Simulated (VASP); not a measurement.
**Al: single point with LDA**

The system is Al.

```xyz
4
Lattice="2.8271 0.0000 0.0000 -1.4135 2.4483 0.0000 0.0000 0.0000 9.1860" Properties=species:S:1:pos:R:3 pbc="T T T"
Al    0.0000    0.0000    0.0000
Al    0.0000    1.6322    2.2965
Al    0.0000    0.0000    4.5930
Al    1.4135    0.8161    6.8895
```

This isn't the form of Al at room conditions, which is fcc.

```
Program                : VASP 6.6.1
Task                   : single point
Functional             : LDA
Potentials or basis    : VASP PAW LDA potentials, release 64 (Al)
Cutoff                 : 500 eV
k mesh                 : 9 × 9 × 2
Occupations            : gaussian, width 0.1 eV
Spin                   : no spin polarisation
Dipole correction      : no
Further INCAR settings : ALGO = Normal; EDIFF = 1e-06; NBANDS = 14
```

```json
{"Pressure": "0.0 GPa", "Band gap on the k mesh": "zero (bands 6 and 7 overlap by 5.40 eV)"}
```

Stress tensor (GPa, compression positive):
```
 0.89  0.00  0.00
 0.00  0.89  0.00
 0.00  0.00 -1.82
```

Levels at points of the mesh, in eV from the Fermi level:
```csv
k point,band 3,band 4,band 5,band 6,band 7,band 8,band 9,band 10
"(0.00, 0.00, 0.00)",-9.56,-4.61,-4.32,3.65,3.67,10.83,10.83,11.02
"(0.00, 0.00, 0.50)",-7.42,-7.42,-0.75,-0.75,8.62,8.62,11.15,11.15
```

Run time: 12 s on 1 thread of Intel Xeon 8481C, on a shared host, peak memory 0.16 GiB.
